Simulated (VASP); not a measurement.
# Al32Ga (a cell with a defect) in VASP: notebook

Runs on Al32Ga (a cell with a defect). Level: LDA. Tasks: single point.

Everything below comes from runs of VASP 6.6.1. Logs are shortened: lines on timing, memory, paths and dates and some standing lists are left out, and cuts for length are marked.

## Step 1: The cell of the first run

The cell holds a defect, 33 atoms: a = 8.100 Å, b = 8.100 Å, c = 8.100 Å, α = 90.00°, β = 90.00°, γ = 90.00°.

## Step 2: Single point, LDA

INCAR

```
PREC = Accurate ; ENCUT = 520
EDIFF = 1E-7 ; ISMEAR = 0
SIGMA = 0.05 ; LREAL = Auto
LASPH = True ; NELM = 60
ALGO = Normal ; ISIF = 2
LWAVE = False ; LCHARG = False
GGA = CA ; NBANDS = 76
```

KPOINTS

```
Automatic mesh
0
Gamma
  2 2 2
```

POSCAR

```
Al32Ga
1.0
    8.1000000000      0.0000000000      0.0000000000
    0.0000000000      8.1000000000      0.0000000000
    0.0000000000      0.0000000000      8.1000000000
Al Ga
32 1
Direct
    0.5013901235     -0.0450586420     -0.0000366667
    0.7156569136      0.2143791358     -0.0001808642
    0.7540145679      0.0009928395      0.2575819753
    0.0135892593      0.0140304938     -0.0000377778
    0.3334492593      0.2126946914      0.0000581481
    0.5177823457      0.5131100000     -0.0003611111
    0.7653206173      0.7870574074     -0.0001340741
    0.2518887654     -0.0012143210      0.2514829630
    0.5074839506      0.2480638272      0.2765691358
    0.7415965432      0.5022702469      0.2845903704
    0.5023034568     -0.0060162963      0.4999612346
    0.7655486420      0.2420095062      0.4999630864
    0.7540087654      0.0009974074      0.7423404938
   -0.1328732099      0.4957974074      0.0000160494
    0.2428409877      0.7494443210     -0.0001476543
    0.0014186420      0.2561198765      0.2459403704
    0.2602719753      0.5056993827      0.2782587654
    0.5018716049      0.7483320988      0.2564064198
    0.0048308642     -0.0035075309      0.5000127160
    0.2430180247      0.2442309877      0.4999470370
    0.4969312346      0.5052776543      0.4999713580
    0.7520675309      0.7592683951      0.4999727160
    0.2517896296     -0.0011465432      0.7484833333
    0.5074766667      0.2482225926      0.7237413580
    0.7416054321      0.5023543210      0.7155903704
   -0.0008628395      0.7506081481      0.2524497531
    0.0050279012      0.5040954321      0.4999043210
    0.2496343210      0.7603154321      0.4999896296
    0.0012185185      0.2560388889      0.7541970370
    0.2602435802      0.5058903704      0.7218465432
    0.5018880247      0.7484216049      0.7434404938
   -0.0008582716      0.7507660494      0.7474344444
    0.1517638272      0.4422914815      0.0000502469
```

Potentials or basis: VASP PAW LDA potentials, release 64 (Al, Ga_d).

Command:

```sh
$ cat potpaw_LDA.64/Al/POTCAR potpaw_LDA.64/Ga_d/POTCAR > POTCAR
$ mpirun -np 1 vasp_std > vasp.out
```

OUTCAR:

```text
PREC = Accurate
   ENCUT = 520
   EDIFF = 1E-7
   ISMEAR = 0
   LREAL = Auto
   LASPH = True
   NELM = 60
   ISIF = 2
   GGA = CA

 ion  position               nearest neighbor table
   1  0.501  0.955  1.000-   5 2.49   7 2.53  18 2.67  31 2.67  15 2.68   2 2.73   8 2.89  23 2.89
                            13 2.95   3 2.95  24 3.26   9 3.26
   2  0.716  0.214  1.000-  14 2.59   1 2.73  13 2.73   3 2.73  24 2.81   9 2.82   6 2.90   4 2.91
                            29 3.07  16 3.07   5 3.10  25 3.28  10 3.29
   3  0.754  0.001  0.258-   7 2.71   2 2.73  12 2.77  22 2.77  19 2.83  11 2.83   9 2.83  26 2.84
                            16 2.88  18 2.89   1 2.95   4 2.96
   4  0.014  0.014  1.000-   7 2.72  29 2.80  16 2.80  23 2.81   8 2.81  15 2.84   2 2.91  32 2.96
                            26 2.96   3 2.96  13 2.96   5 3.05
   5  0.333  0.213  0.000-  33 2.37   1 2.49  24 2.66   9 2.66   8 2.75  23 2.76   6 2.85   4 3.05
                             2 3.10  17 3.33  30 3.33
   6  0.518  0.513  1.000-  31 2.82  18 2.82  14 2.83   5 2.85   2 2.90  25 2.93  10 2.94  15 2.94
                             7 2.99  33 3.02  30 3.07  17 3.07  24 3.10   9 3.11
   7  0.765  0.787  1.000-  14 2.50   1 2.53  13 2.71   3 2.71   4 2.72  32 2.80  26 2.80   6 2.99
                            31 2.99  18 3.00  25 3.26  10 3.27
   8  0.252  0.999  0.251-   5 2.75  28 2.79   4 2.81  20 2.83  19 2.84  11 2.86  18 2.87  26 2.87
                            15 2.87   1 2.89   9 2.90  16 2.91
   9  0.507  0.248  0.277-   5 2.66  11 2.74  21 2.76  12 2.77  10 2.80  20 2.80   2 2.82   3 2.83
                            17 2.89   8 2.90   6 3.11   1 3.26
  10  0.742  0.502  0.285-  14 2.52  21 2.64  22 2.72  12 2.74  27 2.76  18 2.79   9 2.80  26 2.91
                            16 2.92   6 2.94   7 3.27   2 3.29
  11  0.502  0.994  0.500-   9 2.74  24 2.74  22 2.78  28 2.79  31 2.80  18 2.80  13 2.83   3 2.83
                             8 2.86  23 2.86  20 2.92  12 2.93
  12  0.766  0.242  0.500-  10 2.74  25 2.75   9 2.77  24 2.77  13 2.77   3 2.77  19 2.78  16 2.81
                            29 2.81  27 2.88  11 2.93  21 3.05
  13  0.754  0.001  0.742-   7 2.71   2 2.73  12 2.77  22 2.77  19 2.83  11 2.83  24 2.83  32 2.84
                            29 2.88  31 2.89   1 2.95   4 2.96
  14  0.867  0.496  0.000-  33 2.35   7 2.50  25 2.52  10 2.52   2 2.59   6 2.83  29 2.99  16 2.99
                            26 3.10  32 3.10
  15  0.243  0.749  1.000-  33 2.60   1 2.68   4 2.84  32 2.84  26 2.84  23 2.87   8 2.87   6 2.94
[... 22 lines left out ...]
                            17 2.91  10 2.91   4 2.96  14 3.10
  27  0.005  0.504  0.500-  17 2.74  30 2.74  10 2.76  25 2.76  26 2.83  32 2.83  20 2.85  28 2.87
                            16 2.88  12 2.88  29 2.88  22 2.91
  28  0.250  0.760  0.500-  30 2.74  17 2.74  19 2.76  11 2.79   8 2.79  23 2.79  31 2.84  18 2.84
                            32 2.85  26 2.85  27 2.87  21 2.88
  29  0.001  0.256  0.754-  33 2.78   4 2.80  12 2.81  20 2.84  27 2.88  13 2.88  23 2.91  25 2.92
                            30 2.93  19 2.94  14 2.99   2 3.07
  30  0.260  0.506  0.722-  33 2.47  21 2.63  28 2.74  27 2.74  31 2.78  20 2.78  24 2.89  32 2.91
                            29 2.93  15 3.00   6 3.07   5 3.33
  31  0.502  0.748  0.743-   1 2.67  30 2.78  21 2.79  25 2.79  11 2.80   6 2.82  22 2.83  28 2.84
                            23 2.87  13 2.89  15 2.95   7 2.99
  32  0.999  0.751  0.747-   7 2.80  19 2.82  27 2.83  22 2.83  13 2.84  15 2.84  28 2.85  23 2.87
                            30 2.91  25 2.91   4 2.96  14 3.10
  33  0.152  0.442  0.000-  14 2.35   5 2.37  17 2.47  30 2.47  15 2.60  16 2.78  29 2.78   6 3.02

  LATTYP: Found a simple cubic cell.
 ALAT       =     8.1000000000

  Lattice vectors:

 A1 = (   8.1000000000,   0.0000000000,   0.0000000000)
 A2 = (   0.0000000000,   8.1000000000,   0.0000000000)
 A3 = (   0.0000000000,   0.0000000000,   8.1000000000)

Analysis of symmetry for initial positions (statically):
=====================================================================
 Subroutine PRICEL returns:
 Original cell was already a primitive cell.

 Routine SETGRP: Setting up the symmetry group for a
 simple cubic supercell.

 Subroutine GETGRP returns: Found  1 space group operations
 (whereof  1 operations were pure point group operations)
 out of a pool of 48 trial point group operations.

The static configuration has the point symmetry C_1 .

Analysis of symmetry for dynamics (positions and initial velocities):
=====================================================================
 Subroutine PRICEL returns:
 Original cell was already a primitive cell.

 Routine SETGRP: Setting up the symmetry group for a
 simple cubic supercell.

 Subroutine GETGRP returns: Found  1 space group operations
 (whereof  1 operations were pure point group operations)
 out of a pool of 48 trial point group operations.

The dynamic configuration has the point symmetry C_1 .

 Subroutine INISYM returns: Found  1 space group operations
[... 101 lines left out ...]
     0.000000000  0.000000000  0.061728395     0.000000000  0.000000000  0.500000000

  Length of vectors
     0.061728395  0.061728395  0.061728395

  Shift w.r.t. Gamma in fractional coordinates (k-lattice)
     0.000000000  0.000000000  0.000000000

 Subroutine IBZKPT returns following result:
 ===========================================

 Found      8 irreducible k-points:

 Following reciprocal coordinates:
            Coordinates               Weight
  0.000000  0.000000  0.000000      1.000000
  0.500000  0.000000  0.000000      1.000000
  0.000000  0.500000  0.000000      1.000000
  0.000000  0.000000  0.500000      1.000000
  0.500000  0.500000  0.000000      1.000000
  0.000000  0.500000  0.500000      1.000000
  0.500000  0.000000  0.500000      1.000000
  0.500000  0.500000  0.500000      1.000000
   k-points           NKPTS =      8   k-points in BZ     NKDIM =      8   number of bands    NBANDS=     76
   number of dos      NEDOS =    301   number of ions     NIONS =     33
   total plane-waves  NPLWV = 216000
   dimension x,y,z NGX =    60 NGY =   60 NGZ =   60
   dimension x,y,z NGXF=   120 NGYF=  120 NGZF=  120
   ions per type =              32   1
   NGX,Y,Z   is equivalent  to a cutoff of  12.31, 12.31, 12.31 a.u.
   NGXF,Y,Z  is equivalent  to a cutoff of  24.63, 24.63, 24.63 a.u.
 SYSTEM =  unknown system
   PREC   = accura    normal or accurate (medium, high low for compatibility)
   ISTART =      0    job   : 0-new  1-cont  2-samecut
   ICHARG =      2    charge: 1-file 2-atom 10-const
   ISPIN  =      1    spin polarized calculation?
   LNONCOLLINEAR =      F non collinear calculations
   LSORBIT =      F    spin-orbit coupling
   LASPH  =      T    aspherical Exc in radial PAW
   ENCUT  =  520.0 eV  38.22 Ry    6.18 a.u.  15.06 15.06 15.06*2*pi/ulx,y,z
   NELM   =     60;   NELMIN=  2; NELMDL= -5     # of ELM steps
   EDIFF  = 0.1E-06   stopping-criterion for ELM
   LREAL  =      T    real-space projection
   EDIFFG = 0.1E-05   stopping-criterion for IOM
   NSW    =      0    number of steps for IOM
   IBRION =     -1    ionic relax: 0-MD 1-quasi-New 2-CG
   NFREE  =      0    steps in history (QN), initial steepest desc. (CG)
   ISIF   =      2    stress and relaxation
   ISYM   =      2    0-nonsym 1-usesym 2-fastsym
   POTIM  = 0.5000    time-step for ionic-motion
   TEBEG  =    0.0;   TEEND  =   0.0 temperature during run
   PSTRESS=    0.0 pullay stress
   NELECT =     109.0000    total number of electrons
   NUPDOWN=      -1.0000    fix difference up-down
   EMIN   =  10.00;   EMAX   =-10.00  energy-range for DOS
   EFERMI =   0.00;   METHOD = LEGACY
   ISMEAR =     0;   SIGMA  =   0.05  broadening in eV -4-tet -1-fermi 0-gaus
   EFERMI_NEDOS =   21; number of points for ismear=-14 and -15
   IALGO  =     38    algorithm
   IMIX   =      4    mixing-type and parameters
     AMIX     =   0.40;   BMIX     =  1.00
     AMIX_MAG =   1.60;   BMIX_MAG =  1.00
  volume/ion in A,a.u.               =      16.10       108.68
  Fermi-wavevector in a.u.,A,eV,Ry     =   0.965455  1.824445 12.682033  0.932103
  Thomas-Fermi vector in A             =   2.095173
   LORBIT       =      0    0 simple, 1 ext, 2 COOP (PROOUT), +10 PAW based schemes
   GGA     = CA    functional components
   LHFCALC =     F    Hartree Fock is set to
   AEXX    =    0.0000 exact exchange contribution
   IVDW    =     0    specifies the selected vdW correction
   LEPSILON=     F    determine dielectric tensor
   LRPA    =     F    only Hartree local field effects (RPA)
 non-spin polarized calculation
 Gauss-broadening in eV      SIGMA  =   0.05
  energy-cutoff  :      520.00
  volume of cell :      531.44
 maximum number of plane-waves:     14400
   NGX = 31   NGY = 31   NGZ = 31

 number of electron     109.0000014 magnetization

 Free energy of the ion-electron system (eV)
  ---------------------------------------------------
  ext. energy  EPLUGINS =         0.00000000
  ---------------------------------------------------
  free energy    TOTEN  =      -136.06835281 eV

  energy without entropy =     -136.05127257  energy(sigma->0) =     -136.05981269

 E-fermi :   7.6983     XC(G=0): -10.4704

 val. band max:        7.6846026390   @ k =   0.5000   0.5000   0.5000
 cond. band min:       7.7036616874   @ k =   0.0000   0.0000   0.0000
 fundamental gap:      0.0190590484
 Fermi energy:         7.6982717424

 k-point     1 :       0.0000    0.0000    0.0000
  band No.  band energies     occupation
      1      -7.3859      2.00000
      2      -7.3300      2.00000
      3      -7.3108      2.00000
      4      -7.2916      2.00000
      5      -7.2758      2.00000
      6      -3.3458      2.00000
[... 541 lines left out ...]
     65      10.8737      0.00000
     66      10.9328      0.00000
 [bands above 66 left out]

------------------------ aborting loop because EDIFF is reached ----------------------------------------

  FORCE on cell =-STRESS in cart. coord.  units (eV):
  Direction    XX          YY          ZZ          XY          YZ          ZX
  --------------------------------------------------------------------------------------
  -------------------------------------------------------------------------------------
  Total        2.8230513      3.7482853      5.2649656     -2.7621747     -0.0237603      0.0111486
  in kB        8.5108766     11.3002531     15.8727094     -8.3273472     -0.0716321      0.0336105
  external PRESSURE =      11.8946130 kB  Pullay stress =       0.0000000 kB

 VOLUME and BASIS-vectors are now :
 -----------------------------------------------------------------------------
  energy-cutoff  :      520.00
  volume of cell :      531.44
      direct lattice vectors                 reciprocal lattice vectors
     8.100000000  0.000000000  0.000000000     0.123456790  0.000000000  0.000000000
     0.000000000  8.100000000  0.000000000     0.000000000  0.123456790  0.000000000
     0.000000000  0.000000000  8.100000000     0.000000000  0.000000000  0.123456790

 POSITION                                       TOTAL-FORCE (eV/Angst)
 -----------------------------------------------------------------------------------
      4.06126      7.73502      8.09970         0.037998      0.013414      0.000044
      5.79682      1.73647      8.09853        -0.022736     -0.019066      0.002972
      6.10752      0.00804      2.08641         0.001692     -0.006289     -0.006949
      0.11007      0.11365      8.09969        -0.007263     -0.019588      0.002516
      2.70094      1.72283      0.00047        -0.133720     -0.061744      0.000054
      4.19404      4.15619      8.09708        -0.028628     -0.049272      0.002912
[... 25 lines left out ...]
      8.09305      6.08121      6.05422         0.002363     -0.000347      0.006994
      1.22929      3.58256      0.00041         0.075130      0.192026     -0.002312
 -----------------------------------------------------------------------------------
    total drift:                               -0.008148      0.005947     -0.001974

  FREE ENERGIE OF THE ION-ELECTRON SYSTEM (eV)
  ---------------------------------------------------
  free  energy   TOTEN  =      -136.0683528119 eV

  energy  without entropy=     -136.0512725682  energy(sigma->0) =     -136.05981269
```

Run time: 3.5 min. Hardware: 1 thread of Intel Xeon 6975P-C (Granite Rapids), shared host; peak memory 0.49 GiB.

Results:

```
Free energy            : -136.0684 eV
Pressure               : 1.2 GPa
Largest force          : 0.206 eV/Å
Band gap on the k mesh : zero (an odd number of electrons rules out a gap without spin polarisation)
```

Forces on the atoms (eV/Å):
```
Al   0.038  0.013  0.000
Al  -0.023 -0.019  0.003
Al   0.002 -0.006 -0.007
Al  -0.007 -0.020  0.003
Al  -0.134 -0.062  0.000
Al  -0.029 -0.049  0.003
Al   0.009 -0.050  0.003
Al  -0.011 -0.010 -0.002
Al  -0.004  0.000 -0.041
Al  -0.010 -0.007 -0.012
Al   0.004  0.003  0.002
Al   0.006  0.000  0.003
Al  -0.001 -0.004  0.005
Al  -0.023 -0.056  0.003
Al   0.020  0.058  0.003
Al   0.014  0.017 -0.046
Al   0.014  0.008  0.056
Al   0.011 -0.004 -0.008
Al  -0.004  0.013 -0.004
Al   0.001  0.000  0.004
Al   0.023 -0.015  0.003
Al  -0.003  0.000 -0.002
Al  -0.007 -0.006  0.004
Al  -0.003 -0.003  0.031
Al  -0.012 -0.009  0.002
Al   0.003  0.005 -0.008
Al  -0.010 -0.013  0.003
Al   0.015  0.001 -0.003
Al   0.019  0.025  0.045
Al   0.013  0.001 -0.057
Al   0.010 -0.003  0.009
Al   0.002  0.000  0.007
Ga   0.075  0.192 -0.002
```

Stress tensor (GPa, compression positive):
```
 0.85 -0.83  0.00
-0.83  1.13 -0.01
 0.00 -0.01  1.59
```

Caveat: the k points lie up to 0.39 Å⁻¹ apart, too coarse for converged energies and pressures of a metal.

## Step 3: Single point, LDA

INCAR

```
PREC = Accurate
ENCUT = 520
EDIFF = 1E-7
ISMEAR = 0
SIGMA = 0.05
LREAL = Auto
LASPH = True
NELM = 60
ALGO = Normal
ISIF = 2
LWAVE = False
LCHARG = False
NBANDS = 76
```

KPOINTS is that of step 2.

POSCAR

```
Al32Ga
1.0
    8.1000000000      0.0000000000      0.0000000000
    0.0000000000      8.1000000000      0.0000000000
    0.0000000000      0.0000000000      8.1000000000
Al Ga
32 1
Direct
    0.5117545679     -0.0218492593     -0.0000846914
    0.7294006173      0.2271728395     -0.0000900000
    0.7545377778      0.0011703704      0.2536151852
    0.0017766667      0.0063140741     -0.0000967901
    0.2839582716      0.1944134568     -0.0001583951
    0.5244708642      0.5043371605     -0.0001520988
    0.7546772840      0.7707958025     -0.0001702469
    0.2499086420     -0.0026046914      0.2588520988
    0.5048792593      0.2457200000      0.2626093827
    0.7412323457      0.5008187654      0.2712991358
    0.5032174074     -0.0025451852      0.4999187654
    0.7599134568      0.2458413580      0.4998765432
    0.7544349383      0.0012004938      0.7461432099
   -0.0982143210      0.4946581481     -0.0001475309
    0.2519291358      0.7771656790     -0.0002888889
    0.0047025926      0.2568550617      0.2431075309
    0.2581316049      0.5054040741      0.2939508642
    0.5030951852      0.7502906173      0.2533353086
    0.0018262963      0.0011559259      0.4998555556
    0.2455628395      0.2419997531      0.4999328395
    0.5066600000      0.5007680247      0.4999635802
    0.7519125926      0.7555903704      0.4998779012
    0.2499404938     -0.0025591358      0.7408424691
    0.5048249383      0.2458372840      0.7372625926
    0.7413234568      0.5008567901      0.7284645679
   -0.0003027160      0.7514266667      0.2515961728
   -0.0035816049      0.5009898765      0.4999081481
    0.2506455556      0.7623225926      0.4998959259
    0.0045741975      0.2566011111      0.7564806173
    0.2580371605      0.5055129630      0.7061918519
    0.5030729630      0.7502729630      0.7464446914
   -0.0004022222      0.7516634568      0.7480033333
    0.1949144444      0.4755050617      0.0001791358
```

Potentials or basis: VASP PAW LDA potentials, release 64 (Al, Ga_d).

Command:

```sh
$ cat potpaw_LDA.64/Al/POTCAR potpaw_LDA.64/Ga_d/POTCAR > POTCAR
$ mpirun -np 1 vasp_std > vasp.out
```

It took 3.4 min on 1 thread of Intel Xeon 6975P-C (Granite Rapids), shared host; peak memory 0.49 GiB.

Results (log left out):

```
Free energy            : -136.3853 eV
Pressure               : 0.8 GPa
Largest force          : 0.227 eV/Å
Band gap on the k mesh : zero (an odd number of electrons rules out a gap without spin polarisation)
```

Forces in eV/Å, atoms in the order of the input:
```
Al   0.036  0.094  0.000
Al   0.052  0.049  0.000
Al  -0.002 -0.006 -0.014
Al  -0.052 -0.041  0.001
Al  -0.212 -0.083 -0.001
Al   0.021 -0.043  0.001
Al  -0.049 -0.075  0.001
Al  -0.014 -0.011  0.027
Al  -0.015 -0.013 -0.060
Al  -0.008 -0.014 -0.058
Al  -0.002  0.013 -0.001
Al  -0.028  0.013  0.000
Al  -0.003 -0.005  0.014
Al   0.140 -0.006  0.001
Al   0.029  0.112  0.002
Al   0.009 -0.005 -0.011
Al  -0.013 -0.004  0.064
Al  -0.002  0.004 -0.015
Al  -0.023  0.011 -0.002
Al   0.010 -0.015  0.001
Al   0.038 -0.027  0.002
Al  -0.005 -0.021 -0.001
Al  -0.014 -0.010 -0.027
Al  -0.014 -0.014  0.057
Al  -0.010 -0.015  0.055
Al  -0.001 -0.001 -0.007
Al  -0.038 -0.019  0.001
Al  -0.001  0.005  0.000
Al   0.010  0.000  0.012
Al  -0.014 -0.008 -0.064
Al  -0.002  0.004  0.015
Al   0.000 -0.003  0.007
Ga   0.177  0.134 -0.003
```

Stress tensor (GPa, compression positive):
```
 1.25 -0.27  0.00
-0.27  0.85  0.00
 0.00  0.00  0.43
```

Levels at points of the mesh, in eV from the Fermi level:
```csv
k point,band 52,band 53,band 54,band 55,band 56,band 57
"(0.00, 0.00, 0.00)",0.02,0.05,0.56,0.57,0.60,0.68
"(0.50, 0.00, 0.00)",-0.32,-0.25,-0.23,-0.12,0.09,0.37
"(0.00, 0.50, 0.00)",-0.25,-0.16,-0.15,-0.07,0.00,0.30
"(0.00, 0.00, 0.50)",-0.26,-0.14,-0.13,-0.06,-0.04,0.31
"(0.50, 0.50, 0.00)",-0.33,-0.29,0.63,0.69,0.84,0.85
"(0.00, 0.50, 0.50)",-0.38,-0.31,0.56,0.60,0.81,0.91
"(0.50, 0.00, 0.50)",-0.34,-0.31,0.61,0.71,0.82,0.85
"(0.50, 0.50, 0.50)",-0.58,-0.55,-0.54,-0.51,-0.49,-0.43
```

Caveat: the k points lie up to 0.39 Å⁻¹ apart, too coarse for converged energies and pressures of a metal.
